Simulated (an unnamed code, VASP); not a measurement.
## ZrGe2Pd3 in VASP and in the unnamed code

```
Zr Ge Pd
1.0
     4.50613    0.00000    0.00000
    -2.25307    3.90243    0.00000
     0.00000    0.00000    9.93257
Zr Ge Pd
1 2 3
Direct
  0.00000 0.00000 0.00000
  0.33333 0.66667 0.50000
  0.66667 0.33333 0.50000
  0.00000 0.00000 0.23321
  0.00000 0.00000 0.76679
  0.00000 0.00000 0.50000
```

Alike in both runs: functional PBE; k mesh 4 × 4 × 3; occupations gaussian, width 0.2 eV; no spin polarisation.

The unnamed code relaxed the structure, and its values are those at the end. VASP's run is a single point on that final structure, the one shown.

|  | VASP | unnamed code |
| --- | --- | --- |
| version | VASP 6.6.1 | unnamed code |
| potentials or method | VASP PAW PBE potentials, release 64 (Zr_sv, Ge_d, Pd_sv_GW) | scalar-relativistic, plane waves, PAW |
| plane-wave cutoff (eV) | 630 | 420 |
| valence electrons in the cell | 94 | 94 |

The unnamed code gave:

| Quantity | Value |
| --- | --- |
| gap on the k mesh at the Fermi level (eV) | none |
| pressure (GPa) | -0.2 |
| rms of the force components (eV/Å) | 0.016 |

Problem. Estimate VASP's values.

Solution. gap on the k mesh at the Fermi level (eV): none; pressure (GPa): -0.3; rms of the force components (eV/Å): 0.002.

A gap of «none» marks a metal or a gap that the smearing closes.

The k mesh is coarse, so the values compare programs but aren't converged.

How long it took:

|  | VASP | unnamed code |
| --- | --- | --- |
| wall time | not given | 70 s |
| run on | 1 core | 1 thread |
| processor | AMD EPYC 9R45 (Zen 5) | Intel Xeon at 2.7 GHz |
| launch command | `mpirun -np 1 vasp_std > vasp.out` | `dft run input.yaml --threads 1 --pin off --max-ram 2560MiB --backend cpu --events-out ev --progress --plain --runs-dir out` |

Each time is that of a single run on a shared host, so it is rough. The unnamed code's time covers its whole relaxation, of 14 steps. The unnamed code was a development build. These times show the scale of the cost.
